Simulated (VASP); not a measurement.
InAs, 2 atoms in the cell. Symmetry: I-4m2, No. 119, tetragonal system. The conventional cell has a = 4.288 Å, b = 4.288 Å, c = 6.179 Å, α = 90.00°, β = 90.00°, γ = 90.00°. In (site symmetry -4m2) has 4 As at 2.64 Å within 3.5 Å. As (site symmetry -4m2) has 4 In at 2.64 Å within 3.5 Å.  This cell differs from its parent crystal: strained cell.

```yaml
Program: VASP 6.6.1
Task: single point
Functional: PBEsol
Potentials_or_basis: VASP PAW PBE potentials, release 64 (In_d, As)
Cutoff: 500 eV
k_mesh: 10 × 10 × 10
Occupations: gaussian, width 0.1 eV
Spin: no spin polarisation
Dipole_correction: no
Further_INCAR_settings: ALGO = Normal; EDIFF = 1e-06; NBANDS = 16
```

Potentials or basis: VASP PAW PBE potentials, release 64 (In_d, As).

The run is started by

```bash
$ cat potpaw_PBE.64/In_d/POTCAR potpaw_PBE.64/As/POTCAR > POTCAR
$ mpirun -np 1 vasp_std > vasp.out
```

Hardware: 1 thread of Intel(R) Xeon(R) Processor (Emerald Rapids) (shared host).

Question: Estimate the wall time of this run.

Answer: Wall time 43 s on 1 thread of Intel(R) Xeon(R) Processor (Emerald Rapids), on a shared host, peak memory 0.24 GiB. Counts: scf iterations 12, k points 102.
